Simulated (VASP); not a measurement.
Input of a VASP 6.6.1 run:

Contents of INCAR:

```
ALGO     = Normal         # electronic algorithm
EDIFF    = 1E-6           # SCF threshold, eV
ENCUT    = 520            # plane-wave cutoff, eV
GGA      = PE             # functional
ISIF     = 2              # what is computed and relaxed
ISMEAR   = 0              # smearing method
LASPH    = True           # aspherical terms in the spheres
LCHARG   = False          # write CHGCAR
LREAL    = False          # projectors in reciprocal space
LUSENCCL = False        
LWAVE    = False          # write WAVECAR
NBANDS   = 94             # bands
NELM     = 100            # most SCF steps
PREC     = Accurate       # precision mode
SIGMA    = 0.1            # smearing width, eV
```

File KPOINTS:

```
k-points
0
Gamma
  6 6 7
```

The input POSCAR:

```
ZnCu
1.0
    6.1888530000     -0.0485290000     -0.0403400000
   -0.0470680000      6.1758340000      0.0121270000
   -0.0139300000     -0.0041310000      5.1646710000
Zn Cu
7 7
Direct
    0.5203378083      0.9524965928      0.3811788262
    0.1885277693      0.7533749178      0.6388482842
    0.9341239708      0.0031867941      0.9012385839
    0.4596275077      0.5126623739      0.3928712254
    0.2441281916      0.2099535260      0.6550110245
    0.4594806285      0.5188055787      0.8978607384
    0.0994183648      0.3552180115      0.1700656519
    0.2022968922      0.7657255364      0.1412948594
    0.5166570886      0.9440329482      0.8888726494
    0.7029219717      0.2644166624      0.6428259675
    0.7988994441      0.6644180504      0.1518865917
    0.7004949716      0.2629121627      0.1400193633
    0.9430113865      0.0065176264      0.3966192476
    0.7849832939      0.6745499110      0.6477475654
```

Potentials or basis: VASP PAW PBE potentials, release 64 (Zn, Cu).

Command:

```bash
$ cat potpaw_PBE.64/Zn/POTCAR potpaw_PBE.64/Cu/POTCAR > POTCAR
$ mpirun -np 1 vasp_std > vasp.out
```

(1) Predict the pressure.

(2) Predict the largest force.

(3) What does it give for the band gap on the k mesh?

Answers

(1) 0.3 GPa.

(2) 0.132 eV/Å.

(3) zero (an odd number of electrons rules out a gap without spin polarisation).

The PBE single point behind this (14 atoms in its input) took 4.2 min of wall time on one NVIDIA H100 GPU, with one MPI rank of Intel Xeon 8481C. The host was shared with other jobs.
